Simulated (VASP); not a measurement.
P, 3 atoms in the cell. The structure is cubic, space group Im-3m (No. 229). Conventional cell: a = 4.673 Å, b = 4.673 Å, c = 4.673 Å, α = 90.00°, β = 90.00°, γ = 90.00°. P (site symmetry 4/mmm) has 4 P at 2.34 Å within 3.1 Å. The cell was generated, and may not be a known phase.

| Quantity | Value |
| --- | --- |
| Program | VASP 6.6.1 |
| Task | single point |
| Functional | PBE |
| Potentials or basis | VASP PAW PBE potentials, release 64 (P) |
| Cutoff | 500 eV |
| k mesh | 14 × 14 × 14 |
| Occupations | gaussian, width 0.1 eV |
| Spin | no spin polarisation |
| Dipole correction | no |
| Further INCAR settings | ALGO = Normal; EDIFF = 1e-06; NBANDS = 14 |

Potentials or basis: VASP PAW PBE potentials, release 64 (P).

Run with:

```bash
$ cat potpaw_PBE.64/P/POTCAR > POTCAR
$ mpirun -np 1 vasp_std > vasp.out
```

Hardware: 1 thread of Intel(R) Xeon(R) Processor (Emerald Rapids), on a shared host.

Problem. Estimate the wall time of this run.

Solution. Run time: 38 s on 1 thread of Intel(R) Xeon(R) Processor (Emerald Rapids), with other jobs on the host, peak memory 0.19 GiB. Counts: scf iterations 11, k points 104.
